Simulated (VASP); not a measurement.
Set up this calculation in VASP 6.6.1, as the native input.

```yaml
Task: relaxation of cell and atoms
Functional: PBE
Potentials_or_basis: VASP PAW PBE potentials, release 64 (Sr_sv, Al, O)
Cutoff: 800 eV
k_mesh: 3 × 3 × 3
Occupations: gaussian, width 0.2 eV
Spin: no spin polarisation
Dipole_correction: no
Second_try: not_converged
Further_INCAR_settings: ALGO = All; EDIFF = 1e-07; IBRION = 2; EDIFFG = -0.08; NSW = 36; ISIF = 3
```

The structure of SrAlO4 lies in POSCAR:

```
SrAlO4
1.0
    4.9500000000      0.0000000000      0.0000000000
    0.0000000000      5.9000000000      0.0000000000
   -0.0942429900      0.0000000000      5.3991775500
Sr Al O
2 2 8
Direct
    0.5000000000      0.3200000000      0.7500000000
    0.5000000000      0.6800000000      0.2500000000
    0.0000000000      0.1800000000      0.2500000000
    0.0000000000      0.8200000000      0.7500000000
    0.7400000000      0.3800000000      0.1100000000
    0.2600000000      0.3800000000      0.3900000000
    0.7800000000      0.1100000000      0.5600000000
    0.2200000000      0.1100000000      0.9400000000
    0.2600000000      0.6200000000      0.8900000000
    0.7400000000      0.6200000000      0.6100000000
    0.2200000000      0.8900000000      0.4400000000
    0.7800000000      0.8900000000      0.0600000000
```

One way to write it, as run:

INCAR

```
  ALGO = All
  EDIFF = 1E-7
  EDIFFG = -0.08
  ENCUT = 800
  GGA = PE
  GGA_COMPAT = F
  IBRION = 2
  ISEARCH = 1
  ISIF = 3
  ISMEAR = 0
  KPAR = 4
  LASPH = T
  LCHARG = F
  LREAL = F
  LWAVE = F
  NELM = 300
  NELMIN = 4
  NSW = 36
  PREC = Accurate
  SIGMA = 0.2
```

KPOINTS

```
k-points
0
Gamma
  3 3 3
```

Potentials or basis: VASP PAW PBE potentials, release 64 (Sr_sv, Al, O).

Command:

```console
$ cat potpaw_PBE.64/Sr_sv/POTCAR potpaw_PBE.64/Al/POTCAR potpaw_PBE.64/O/POTCAR > POTCAR
$ mpirun -np 4 vasp_std > vasp.out
```

Results of the run:

The relaxed volume is 14.45 Å³/atom. The relaxed cell is a = 4.672 Å, b = 6.168 Å, c = 6.018 Å, α = 90.00°, β = 91.57°, γ = 90.00°. The space group after relaxing (to 0.1 Å) is P2/c (No. 13), the energy gained by relaxing is 678.2 meV/atom and the ionic steps are 34. The pressure after relaxing is -0.1 GPa and the largest force after relaxing is 0.076 eV/Å. The band gap on the k mesh is 0.01 eV.

Caveat: the k points lie up to 0.45 Å⁻¹ apart in the final cell; the smearing spreads over this small gap; the relaxation stopped at a loose force limit of 0.08 eV/Å, so its end isn't a converged minimum.

Run time: 70 min on 4 MPI ranks on Intel(R) Xeon(R) 6975P-C (Granite Rapids), with other jobs on the host, peak memory 0.51 GiB a rank.
